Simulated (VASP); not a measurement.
Input of a VASP 6.6.1 run:

The input INCAR:

```
SYSTEM = Br
ALGO     = Normal         ! electronic algorithm
EDIFF    = 1E-6           ! SCF threshold, eV
ENCUT    = 500            ! plane-wave cutoff, eV
GGA      = PS             ! functional
GGA_COMPAT= .FALSE.      
ISIF     = 2              ! what is computed and relaxed
ISMEAR   = -1             ! smearing method
LASPH    = .TRUE.         ! aspherical terms in the spheres
LCHARG   = .TRUE.         ! write CHGCAR
LELF     = .TRUE.         ! ELF
LREAL    = .FALSE.        ! projectors in reciprocal space
LVHAR    = .TRUE.       
LWAVE    = .FALSE.        ! write WAVECAR
NBANDS   = 10             ! bands
NELM     = 120            ! most SCF steps
PREC     = Accurate       ! precision mode
SIGMA    = 0.15           ! smearing width, eV
```

The input KPOINTS:

```
k-points
0
G
  10 10 10
  0 0 0
```

Contents of POSCAR:

```
Br
1.0
   -1.4104316353      1.4104316353      3.5894930481
    1.4104316353     -1.4104316353      3.5894930481
    1.4104316353      1.4104316353     -3.5894930481
Br
1
Direct
    0.0000000000      0.0000000000      0.0000000000
```

Potentials or basis: VASP PAW PBE potentials, release 64 (Br).

Command:

```bash
$ cat potpaw_PBE.64/Br/POTCAR > POTCAR
$ mpirun -np 1 vasp_std > vasp.out
```

Question: Estimate the band gap on the k mesh.

Answer: Zero (an odd number of electrons rules out a gap without spin polarisation).

Question: Predict the pressure.

Answer: 0.0 GPa.

Stress tensor (GPa, compression positive):
```
-0.07  0.00  0.00
 0.00 -0.07  0.00
 0.00  0.00  0.11
```

Caveat: the PAW data sets were made with another functional, which shifts forces and pressure a little; an odd number of electrons without spin polarisation forces a metal; a magnetic or distorted state may lie lower.

Run time: the PBEsol single point behind this took 43 s (wall time) on one MPI rank of Intel Xeon 8481C. The host was shared, so the time is rough.
